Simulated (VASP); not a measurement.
# CuI (P4/nmm) in VASP: further runs

Runs on CuI. Level: r2SCAN. Tasks: relaxation of cell and atoms.

All numbers are computed with VASP 6.6.1; they aren't measurements. Logs are shortened: lines on timing, memory, paths and dates and some standing lists are left out, and cuts for length are marked.

## Step 1: The cell of the first run

The structure is tetragonal, space group P4/nmm (No. 129). Conventional cell: a = 4.023 Å, b = 4.023 Å, c = 5.651 Å, α = 90.00°, β = 90.00°, γ = 90.00°. Within 3.4 Å of Cu (site symmetry -4m2) lie 4 I at 2.60 Å and 4 Cu at 2.84 Å. Within 3.4 Å of I (site symmetry 4mm) lie 4 Cu at 2.60 Å.

## Step 2: Relaxation of cell and atoms, r2SCAN, target pressure 10 GPa, at which the enthalpy is minimised

File POSCAR:

```
CuI
1.0
    4.0229000000      0.0000000000      0.0000000000
    0.0000000000      4.0229000000      0.0000000000
    0.0000000000      0.0000000000      5.6506000000
Cu I
2 2
Direct
    1.0000000000      0.0000000000      0.0000000000
    0.5000000000      0.5000000000      0.0000000000
    1.0000000000      0.5000000000      0.2913000000
    0.5000000000      0.0000000000      0.7087000000
```

File INCAR.step1:

```
SYSTEM = CuI
PREC = Accurate
ENCUT = 600
ISMEAR = 0
SIGMA = 0.01
LREAL = .False.
LASPH = .True.
NELM = 60
GGA = PE
ALGO = Normal
EDIFF = 1E-4
LWAVE = .True.
LCHARG = .False.
```

File INCAR.step2:

```
SYSTEM = CuI
PREC = Accurate
ENCUT = 600
EDIFF = 1E-7
ISMEAR = 0
SIGMA = 0.01
LREAL = .False.
LASPH = .True.
NELM = 60
ALGO = Normal
ISIF = 3
LWAVE = .False.
LCHARG = .False.
METAGGA = R2SCAN
LMIXTAU = .True.
IBRION = 2
NSW = 80
EDIFFG = -0.01
PSTRESS = 100.0
ISTART = 1
```

File KPOINTS:

```
Automatic mesh
0
Gamma
  4 4 4
  0 0 0
```

Potentials or basis: VASP PAW PBE potentials, release 64 (Cu, I).

Started as:

```sh
$ cat potpaw_PBE.64/Cu/POTCAR potpaw_PBE.64/I/POTCAR > POTCAR
$ cp INCAR.step1 INCAR
$ mpirun -np 1 vasp_std > vasp.out
$ cp INCAR.step2 INCAR
$ mpirun -np 1 vasp_std > vasp.out
```

OUTCAR:

```text
SYSTEM = CuI
   PREC = Accurate
   ENCUT = 600
   EDIFF = 1E-7
   ISMEAR = 0
   LREAL = .False.
   LASPH = .True.
   NELM = 60
   ISIF = 3
   METAGGA = R2SCAN
   IBRION = 2
   NSW = 80
   EDIFFG = -0.01
   PSTRESS = 100.0
   ISTART = 1

 ion  position               nearest neighbor table
   1  0.000  0.000  0.000-   3 2.60   4 2.60   3 2.60   4 2.60
   2  0.500  0.500  0.000-   3 2.60   4 2.60   4 2.60   3 2.60
   3  0.000  0.500  0.291-   1 2.60   2 2.60   1 2.60   2 2.60
   4  0.500  0.000  0.709-   1 2.60   2 2.60   2 2.60   1 2.60

  LATTYP: Found a simple tetragonal cell.
 ALAT       =     4.0229000000
 C/A-ratio  =     1.4046086157

  Lattice vectors:

 A1 = (   4.0229000000,   0.0000000000,   0.0000000000)
 A2 = (   0.0000000000,   4.0229000000,   0.0000000000)
 A3 = (   0.0000000000,   0.0000000000,   5.6506000000)

Analysis of symmetry for initial positions (statically):
=====================================================================
 Subroutine PRICEL returns:
 Original cell was already a primitive cell.

 Routine SETGRP: Setting up the symmetry group for a
 simple tetragonal supercell.

 Subroutine GETGRP returns: Found 16 space group operations
 (whereof  8 operations were pure point group operations)
 out of a pool of 16 trial point group operations.

The static configuration has the point symmetry D_2d.
 The point group associated with its full space group is D_4h.

Analysis of symmetry for dynamics (positions and initial velocities):
=====================================================================
 Subroutine PRICEL returns:
 Original cell was already a primitive cell.

 Routine SETGRP: Setting up the symmetry group for a
 simple tetragonal supercell.

 Subroutine GETGRP returns: Found 16 space group operations
 (whereof  8 operations were pure point group operations)
 out of a pool of 16 trial point group operations.

The dynamic configuration has the point symmetry D_2d.
 The point group associated with its full space group is D_4h.

 Subroutine INISYM returns: Found 16 space group operations
 (whereof  8 operations are pure point group operations),
 and found     1 'primitive' translations

----------------------------------------------------------------------------------------

                                     Primitive cell

  volume of cell :      91.4478

  direct lattice vectors                    reciprocal lattice vectors
     4.022900000  0.000000000  0.000000000     0.248576897  0.000000000  0.000000000
     0.000000000  4.022900000  0.000000000     0.000000000  0.248576897  0.000000000
     0.000000000  0.000000000  5.650600000     0.000000000  0.000000000  0.176972357

  length of vectors
     4.022900000  4.022900000  5.650600000     0.248576897  0.248576897  0.176972357

  position of ions in fractional coordinates (direct lattice)
     0.000000000  0.000000000  0.000000000
     0.500000000  0.500000000  0.000000000
     0.000000000  0.500000000  0.291300000
     0.500000000  0.000000000  0.708700000

  ion indices of the primitive-cell ions
   primitive index   ion index
                 1           1
                 2           2
                 3           3
                 4           4

----------------------------------------------------------------------------------------

 KPOINTS: Automatic mesh

Automatic generation of k-mesh.
 Grid dimensions read from file:
 generate k-points for:    4    4    4

 Generating k-lattice:

  Cartesian coordinates                     Fractional coordinates (reciprocal lattice)
     0.062144224  0.000000000  0.000000000     0.250000000  0.000000000  0.000000000
     0.000000000  0.062144224  0.000000000     0.000000000  0.250000000  0.000000000
     0.000000000  0.000000000  0.044243089     0.000000000  0.000000000  0.250000000

  Length of vectors
     0.062144224  0.062144224  0.044243089

  Shift w.r.t. Gamma in fractional coordinates (k-lattice)
     0.000000000  0.000000000  0.000000000

 Subroutine IBZKPT returns following result:
 ===========================================

 Found     18 irreducible k-points:

 Following reciprocal coordinates:
            Coordinates               Weight
  0.000000  0.000000  0.000000      1.000000
  0.250000  0.000000  0.000000      4.000000
  0.500000  0.000000  0.000000      2.000000
  0.250000  0.250000  0.000000      4.000000
  0.500000  0.250000  0.000000      4.000000
  0.500000  0.500000  0.000000      1.000000
[... 10 lines left out ...]
  0.500000  0.250000  0.500000      4.000000
  0.500000  0.500000  0.500000      1.000000
   k-points           NKPTS =     18   k-points in BZ     NKDIM =     18   number of bands    NBANDS=     22
   number of dos      NEDOS =    301   number of ions     NIONS =      4
   total plane-waves  NPLWV =  49152
   dimension x,y,z NGX =    32 NGY =   32 NGZ =   48
   dimension x,y,z NGXF=    64 NGYF=   64 NGZF=   96
   ions per type =               2   2
   NGX,Y,Z   is equivalent  to a cutoff of  13.22, 13.22, 14.12 a.u.
   NGXF,Y,Z  is equivalent  to a cutoff of  26.45, 26.45, 28.24 a.u.
 SYSTEM =  CuI
   PREC   = accura    normal or accurate (medium, high low for compatibility)
   ISTART =      1    job   : 0-new  1-cont  2-samecut
   ICHARG =      0    charge: 1-file 2-atom 10-const
   ISPIN  =      1    spin polarized calculation?
   LNONCOLLINEAR =      F non collinear calculations
   LSORBIT =      F    spin-orbit coupling
   LASPH  =      T    aspherical Exc in radial PAW
   ENCUT  =  600.0 eV  44.10 Ry    6.64 a.u.   8.03  8.03 11.29*2*pi/ulx,y,z
   NELM   =     60;   NELMIN=  2; NELMDL=  0     # of ELM steps
   EDIFF  = 0.1E-06   stopping-criterion for ELM
   LREAL  =      F    real-space projection
   EDIFFG = -.1E-01   stopping-criterion for IOM
   NSW    =     80    number of steps for IOM
   IBRION =      2    ionic relax: 0-MD 1-quasi-New 2-CG
   NFREE  =      1    steps in history (QN), initial steepest desc. (CG)
   ISIF   =      3    stress and relaxation
   ISYM   =      2    0-nonsym 1-usesym 2-fastsym
   POTIM  = 0.5000    time-step for ionic-motion
   TEBEG  =    0.0;   TEEND  =   0.0 temperature during run
   PSTRESS=  100.0 pullay stress
   NELECT =      36.0000    total number of electrons
   NUPDOWN=      -1.0000    fix difference up-down
   EMIN   =  10.00;   EMAX   =-10.00  energy-range for DOS
   EFERMI =   0.00;   METHOD = LEGACY
   ISMEAR =     0;   SIGMA  =   0.01  broadening in eV -4-tet -1-fermi 0-gaus
   EFERMI_NEDOS =   21; number of points for ismear=-14 and -15
   IALGO  =     38    algorithm
   IMIX   =      4    mixing-type and parameters
     AMIX     =   0.40;   BMIX     =  1.00
     AMIX_MAG =   1.60;   BMIX_MAG =  1.00
  volume/ion in A,a.u.               =      22.86       154.28
  Fermi-wavevector in a.u.,A,eV,Ry     =   1.199825  2.267341 19.586682  1.439581
  Thomas-Fermi vector in A             =   2.335678
   LORBIT       =      0    0 simple, 1 ext, 2 COOP (PROOUT), +10 PAW based schemes
   METAGGA = R2SCAN    functional components
   LHFCALC =     F    Hartree Fock is set to
   AEXX    =    0.0000 exact exchange contribution
   IVDW    =     0    specifies the selected vdW correction
   LEPSILON=     F    determine dielectric tensor
   LRPA    =     F    only Hartree local field effects (RPA)
 conjugate gradient relaxation of ions
 non-spin polarized calculation
 Gauss-broadening in eV      SIGMA  =   0.01
  energy-cutoff  :      600.00
  volume of cell :       91.45
 maximum number of plane-waves:      3080
   NGX = 17   NGY = 17   NGZ = 23

--------------------------------------- Ionic step        1  -------------------------------------------

 number of electron      36.0000007 magnetization

 Free energy of the ion-electron system (eV)
  ---------------------------------------------------
  ext. energy  EPLUGINS =         0.00000000
  ---------------------------------------------------
  free energy    TOTEN  =       -71.24990793 eV

  energy without entropy =      -71.24990793  energy(sigma->0) =      -71.24990793

------------------------ aborting loop because EDIFF is reached ----------------------------------------

  FORCE on cell =-STRESS in cart. coord.  units (eV):
  Direction    XX          YY          ZZ          XY          YZ          ZX
  --------------------------------------------------------------------------------------
  -------------------------------------------------------------------------------------
  Total        3.0943907      3.0943907      3.6388637      0.0000000      0.0000000     -0.0000000
  in kB       54.2141541     54.2141541     63.7533968      0.0000000      0.0000000     -0.0000000
  external PRESSURE =     -42.6060983 kB  Pullay stress =     100.0000000 kB

 VOLUME and BASIS-vectors are now :
 -----------------------------------------------------------------------------
  energy-cutoff  :      600.00
  volume of cell :       91.45
      direct lattice vectors                 reciprocal lattice vectors
     4.022900000  0.000000000  0.000000000     0.248576897  0.000000000  0.000000000
     0.000000000  4.022900000  0.000000000     0.000000000  0.248576897  0.000000000
     0.000000000  0.000000000  5.650600000     0.000000000  0.000000000  0.176972357
[... 81 lines left out ...]
 POSITION                                       TOTAL-FORCE (eV/Angst)
 -----------------------------------------------------------------------------------
     -0.00000      0.00000      5.57318        -0.000000      0.000000     -0.000000
      1.97664      1.97664      5.57318         0.000000      0.000000     -0.000000
     -0.00000      1.97664      1.62250        -0.000000     -0.000000      0.407247
      1.97664      0.00000      3.95068         0.000000      0.000000     -0.407247
 -----------------------------------------------------------------------------------
    total drift:                                0.000000      0.000000      0.000000

  FREE ENERGIE OF THE ION-ELECTRON SYSTEM (eV)
  ---------------------------------------------------
  free  energy   TOTEN  =       -71.0398530204 eV

  energy  without entropy=      -71.0398530204  energy(sigma->0) =      -71.03985302

  enthalpy is  TOTEN    =       -65.6035110567 eV   P V=        5.4363419637

[... ionic steps 4 to 7 ...]

--------------------------------------- Ionic step        8  -------------------------------------------

 number of electron      36.0000016 magnetization

------------------------ aborting loop because EDIFF is reached ----------------------------------------

  FORCE on cell =-STRESS in cart. coord.  units (eV):
  Direction    XX          YY          ZZ          XY          YZ          ZX
  --------------------------------------------------------------------------------------
  -------------------------------------------------------------------------------------
  Total        5.3999411      5.3999411      5.4567205      0.0000000      0.0000000     -0.0000000
  in kB      100.8227583    100.8227583    101.8828919      0.0000000      0.0000000     -0.0000000
  external PRESSURE =       1.1761362 kB  Pullay stress =     100.0000000 kB

 VOLUME and BASIS-vectors are now :
 -----------------------------------------------------------------------------
  energy-cutoff  :      600.00
  volume of cell :       85.81
      direct lattice vectors                 reciprocal lattice vectors
     3.901760762  0.000000000 -0.000000000     0.256294545  0.000000000 -0.000000000
     0.000000000  3.901760762  0.000000000     0.000000000  0.256294545  0.000000000
     0.000000000  0.000000000  5.636632926     0.000000000  0.000000000  0.177410879
[... 50 lines left out ...]
  FREE ENERGIE OF THE ION-ELECTRON SYSTEM (eV)
  ---------------------------------------------------
  free  energy   TOTEN  =       -70.9782090697 eV

  energy  without entropy=      -70.9782090697  energy(sigma->0) =      -70.97820907

  enthalpy is  TOTEN    =       -65.6234751727 eV   P V=        5.3547338969

--------------------------------------- Ionic step       10  -------------------------------------------

 number of electron      36.0000011 magnetization

 Free energy of the ion-electron system (eV)
  ---------------------------------------------------
  ext. energy  EPLUGINS =         0.00000000
  ---------------------------------------------------
  free energy    TOTEN  =       -70.98864491 eV

  energy without entropy =      -70.98864491  energy(sigma->0) =      -70.98864491

 E-fermi :   7.3852     XC(G=0): -10.8715

 val. band max:        7.2828990054   @ k =   0.0000   0.0000   0.0000
 cond. band min:       9.4280298228   @ k =   0.0000   0.0000   0.0000
 fundamental gap:      2.1451308174
 Fermi energy:         7.3852425956

 k-point     1 :       0.0000    0.0000    0.0000
  band No.  band energies     occupation
      1      -8.4433      2.00000
      2      -6.8495      2.00000
      3      -0.0684      2.00000
      4       2.8225      2.00000
      5       2.8669      2.00000
      6       2.8669      2.00000
[... 14 lines left out ...]
     21      10.8515      0.00000
     22      11.9511      0.00000
[... 445 lines left out ...]
 POSITION                                       TOTAL-FORCE (eV/Angst)
 -----------------------------------------------------------------------------------
      0.00000      0.00000      0.00000        -0.000000     -0.000000      0.000000
      1.94890      1.94890     -0.00000         0.000000      0.000000      0.000000
      0.00000      1.94890      1.68095        -0.000000      0.000000     -0.006032
      1.94890      0.00000      3.97686         0.000000     -0.000000      0.006032
 -----------------------------------------------------------------------------------
    total drift:                                0.000000     -0.000000     -0.000000

  FREE ENERGIE OF THE ION-ELECTRON SYSTEM (eV)
  ---------------------------------------------------
  free  energy   TOTEN  =       -70.9886449054 eV

  energy  without entropy=      -70.9886449054  energy(sigma->0) =      -70.98864491

  enthalpy is  TOTEN    =       -65.6235723161 eV   P V=        5.3650725893

 reached required accuracy - stopping structural energy minimisation
```

Run time: 9.9 min. Hardware: 1 thread of Intel Xeon 6975P-C (Granite Rapids), shared host; peak memory 0.27 GiB.

Results:

```yaml
Free_energy: -70.9886 eV
Relaxed_volume: 21.49 Å³/atom
Relaxed_cell: a = 3.898 Å, b = 3.898 Å, c = 5.658 Å, α = 90.00°, β = 90.00°, γ = 90.00°
Space_group_after_relaxing_to_0.1_Å: P4/nmm (No. 129)
Energy_change_on_relaxing_the_run_minimises_the_enthalpy: +65.3 meV/atom
Ionic_steps: 10
Pressure_after_relaxing: 10.0 GPa
Largest_force_after_relaxing: 0.006 eV/Å
Band_gap_on_the_k_mesh: 2.15 eV
```

Forces on the atoms (eV/Å):
```
Cu   0.000  0.000  0.000
Cu   0.000  0.000  0.000
I    0.000  0.000 -0.006
I    0.000  0.000  0.006
```

The path:
| step | energy change (eV) | largest force (eV/Å) | pressure (GPa) | volume (Å³) |
| --- | --- | --- | --- | --- |
| 1 | 0.0000 | 0.0380 | 5.74 | 91.45 |
| 2 | 0.4705 | 0.8379 | 14.24 | 83.63 |
| 3 | 0.2101 | 0.4072 | 9.97 | 87.10 |
| 4 | 0.2326 | 0.2092 | 9.98 | 86.52 |
| 5 | 0.2696 | 0.0278 | 10.00 | 85.84 |
| 6 | 0.2680 | 0.0184 | 10.00 | 85.86 |
| 7 | 0.2686 | 0.0124 | 10.02 | 85.85 |
| 8 | 0.2706 | 0.0054 | 10.12 | 85.81 |
| 9 | 0.2717 | 0.0135 | 10.17 | 85.79 |
| 10 | 0.2613 | 0.0060 | 9.96 | 85.96 |

Final structure:
```cif
data_structure
_symmetry_space_group_name_H-M 'P 1'
_symmetry_Int_Tables_number 1
_cell_length_a 3.8978
_cell_length_b 3.8978
_cell_length_c 5.6578
_cell_angle_alpha 90.000
_cell_angle_beta 90.000
_cell_angle_gamma 90.000
_cell_volume 85.96
loop_
_atom_site_label
_atom_site_type_symbol
_atom_site_fract_x
_atom_site_fract_y
_atom_site_fract_z
_atom_site_occupancy
Cu1 Cu 0.00000 0.00000 0.00000 1
Cu2 Cu 0.50000 0.50000 0.00000 1
I1 I 0.00000 0.50000 0.29710 1
I2 I 0.50000 0.00000 0.70290 1
```

Caveat: the cell is relaxed towards a set pressure, so the run minimises the enthalpy, not the energy; the PAW data sets were made with another functional, which shifts forces and pressure a little; spin-orbit coupling is left out, which moves the levels of the heavy elements.

## Step 3: Relaxation of cell and atoms, r2SCAN, target pressure 20 GPa, at which the enthalpy is minimised

POSCAR is that of step 2.

File INCAR.step1:

```
SYSTEM = CuI
  ALGO = Normal
  EDIFF = 1E-4
  ENCUT = 600
  GGA = PE
  ISMEAR = 0
  LASPH = .TRUE.
  LCHARG = .FALSE.
  LREAL = .FALSE.
  LWAVE = .TRUE.
  NELM = 100
  PREC = Accurate
  SIGMA = 0.01
```

File INCAR.step2:

```
SYSTEM = CuI
  ALGO = Normal
  EDIFF = 1E-6
  EDIFFG = -0.01
  ENCUT = 600
  IBRION = 2
  ISIF = 3
  ISMEAR = 0
  ISTART = 1
  LASPH = .TRUE.
  LCHARG = .FALSE.
  LMIXTAU = .TRUE.
  LREAL = .FALSE.
  LWAVE = .FALSE.
  METAGGA = R2SCAN
  NELM = 100
  NSW = 80
  PREC = Accurate
  PSTRESS = 200.0
  SIGMA = 0.01
```

File KPOINTS:

```
k-points
0
G
  4 4 4
  0 0 0
```

Potentials or basis: VASP PAW PBE potentials, release 64 (Cu, I).

Started as:

```sh
$ cat potpaw_PBE.64/Cu/POTCAR potpaw_PBE.64/I/POTCAR > POTCAR
$ cp INCAR.step1 INCAR
$ mpirun -np 1 vasp_std > vasp.out
$ cp INCAR.step2 INCAR
$ mpirun -np 1 vasp_std > vasp.out
```

Run time: 5.7 min. Hardware: 1 thread of Intel Xeon 6975P-C (Granite Rapids), shared host; peak memory 0.27 GiB.

It converged, with:

```
Free energy                                                : -70.2039 eV
Relaxed volume                                             : 19.33 Å³/atom
Relaxed cell                                               : a = 3.780 Å, b = 3.780 Å, c = 5.413 Å, α = 90.00°, β = 90.00°, γ = 90.00°
Space group after relaxing (to 0.1 Å)                      : P4/nmm (No. 129)
Energy change on relaxing (the run minimises the enthalpy) : +261.5 meV/atom
Ionic steps                                                : 6
Pressure after relaxing                                    : 20.0 GPa
Band gap on the k mesh                                     : 1.80 eV (least direct gap 2.22 eV)
```

The path:
| step | energy change (eV) | largest force (eV/Å) | pressure (GPa) | volume (Å³) |
| --- | --- | --- | --- | --- |
| 1 | 0.0000 | 0.0371 | 5.72 | 91.45 |
| 2 | 3.6663 | 4.4160 | 54.68 | 67.04 |
| 3 | 0.8143 | 1.3157 | 19.28 | 80.33 |
| 4 | 0.8554 | 1.3706 | 19.79 | 79.99 |
| 5 | 0.9398 | 0.5482 | 19.78 | 78.35 |
| 6 | 1.0460 | 0.0012 | 20.03 | 77.32 |

Final structure:
```xyz
4
Lattice="3.7796 0.0000 0.0000 0.0000 3.7796 0.0000 0.0000 0.0000 5.4127" Properties=species:S:1:pos:R:3 pbc="T T T"
Cu    3.7796    3.7796    0.0000
Cu    1.8898    1.8898    0.0000
I     0.0000    1.8898    1.6718
I     1.8898    0.0000    3.7409
```

Levels at points of the mesh, in eV from the valence-band top:
```tsv
k point	band 16	band 17	band 18	band 19	band 20	band 21
(0.00, 0.00, 0.00)	-2.17	0.00	0.00	2.22	2.67	3.58
(0.50, 0.00, 0.00)	-2.38	-1.37	-1.37	3.88	3.88	4.92
(0.50, 0.50, 0.00)	-2.90	-2.26	-2.26	1.80	1.80	1.82
(0.00, 0.00, 0.50)	-2.19	-1.64	-1.64	2.95	3.84	4.16
(0.50, 0.00, 0.50)	-1.27	-1.20	-1.20	2.17	2.17	5.40
(0.50, 0.50, 0.50)	-2.95	-1.82	-1.82	4.77	4.77	5.48
```

Caveat: the cell is relaxed towards a set pressure, so the run minimises the enthalpy, not the energy; the volume moved by over 15 % at a fixed basis, so the end points are rough; the PAW data sets were made with another functional, which shifts forces and pressure a little; spin-orbit coupling is left out, which moves the levels of the heavy elements. A k mesh can miss the band edges.
